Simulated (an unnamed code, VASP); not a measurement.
**Two plane-wave programs on Cs2VH6**

The input INCAR:

```
SYSTEM = Cs2VH6
PREC     = Accurate       ! precision mode
ENCUT    = 600            ! plane-wave cutoff, eV
EDIFF    = 1E-6           ! SCF threshold, eV
ISMEAR   = 0              ! smearing method
SIGMA    = 0.1            ! smearing width, eV
LREAL    = .False.        ! projectors in reciprocal space
LASPH    = .True.         ! aspherical terms in the spheres
NELM     = 150            ! most SCF steps
ALGO     = Normal         ! electronic algorithm
ISIF     = 3              ! what is computed and relaxed
LWAVE    = .False.        ! write WAVECAR
LCHARG   = .False.        ! write CHGCAR
ISPIN    = 2              ! spin polarisation
MAGMOM   = 0 0 2 0 0 0 0 0 0 ! initial moments
LORBIT   = 11             ! projections on sites
LMAXMIX  = 4              ! l up to which the mixer works
GGA      = PE             ! functional
IBRION   = 2              ! ionic algorithm
NSW      = 90             ! ionic steps
EDIFFG   = -0.04          ! ionic threshold
```

Contents of KPOINTS:

```
Automatic mesh
0
Gamma
  4 4 4
  0 0 0
```

File POSCAR:

```
Cs2VH6
1.0
    0.0000000000      4.2764795500      4.2764795500
    4.2764795500      0.0000000000      4.2764795500
    4.2764795500      4.2764795500      0.0000000000
Cs V H
2 1 6
Direct
    0.2500000000      0.2500000000      0.2500000000
    0.7500000000      0.7500000000      0.7500000000
    0.0000000000      0.0000000000      0.0000000000
    0.1862282200      0.8137717800      0.8137717800
    0.8137717800      0.1862282200      0.1862282200
    0.8137717800      0.1862282200      0.8137717800
    0.1862282200      0.8137717800      0.1862282200
    0.8137717800      0.8137717800      0.1862282200
    0.1862282200      0.1862282200      0.8137717800
```

Input for the unnamed code:

```yaml
crystal:
  lattice:
    - [0.0, 4.27647955, 4.27647955]
    - [4.27647955, 0.0, 4.27647955]
    - [4.27647955, 4.27647955, 0.0]
  atoms:
    - { symbol: Cs, position: [0.25, 0.25, 0.25] }
    - { symbol: Cs, position: [0.75, 0.75, 0.75] }
    - { symbol: V, position: [0.0, 0.0, 0.0], spin: 2.0 }
    - { symbol: H, position: [0.18622822, 0.81377178, 0.81377178] }
    - { symbol: H, position: [0.81377178, 0.18622822, 0.18622822] }
    - { symbol: H, position: [0.81377178, 0.18622822, 0.81377178] }
    - { symbol: H, position: [0.18622822, 0.81377178, 0.18622822] }
    - { symbol: H, position: [0.81377178, 0.81377178, 0.18622822] }
    - { symbol: H, position: [0.18622822, 0.18622822, 0.81377178] }
basis:
  ecutwfc: 420
kpoints:
  mp_grid: { grid: [4, 4, 4] }
hamiltonian:
  xc: pbe
scf:
  occupations: { method: gaussian, width: 0.1 }
  lower_state_search: "off"
output:
  forces: true
  stress: true
  eigenvalues: true
  populations: true
magnetization:
  spin_polarized: true
relax:
  adjacent_minimum: "off"
  f_tol: 0.04
  max_steps: 70
  cell: { stress_tol: 0.4 }
```

Alike in both runs: task relaxation of cell and atoms; functional PBE; k mesh 4 × 4 × 4; occupations gaussian, width 0.1 eV; collinear spin.

|  | VASP | unnamed code |
| --- | --- | --- |
| version | VASP 6.6.1 | unnamed code |
| potentials or method | VASP PAW PBE potentials, release 64 (Cs_sv, V_sv, H) | scalar-relativistic, plane waves, PAW |
| plane-wave cutoff (eV) | 600 | 420 |
| valence electrons in the cell | 37 | 37 |

```csv
,VASP,unnamed code,unnamed code less VASP
"gap on the k mesh at the Fermi level, each at its own relaxed structure (eV)",none,none,-
net moment per atom (μB),0.11,0.11,0.000
size of the moment on the site where the two differ most (μB),0.96,0.68,-0.274
relaxed volume (Å³/atom),22.11,21.33,-0.777
relaxed length of the cell vector where the two differ most in proportion (Å),6.553,6.476,-0.0777
```

Site moments also hang on the region over which each program counts them. A gap of «none» marks a metal or a gap that the smearing closes.

Neither program's run includes spin-orbit coupling. Noted on VASP's run: the volume moved by over 15 %.

Time and hardware:

- unnamed code: 13 s of wall time on 1 thread of an AMD EPYC 9R45 (Zen 5), started by `dft run input.yaml --threads 1 --pin off --max-ram 2560MiB --backend cpu --events-out ev --progress --plain --runs-dir out`.

Each time is that of a single run on a host shared with other jobs, which can slow it. The unnamed code's time covers its whole relaxation, of 5 steps. The unnamed code was a development build.
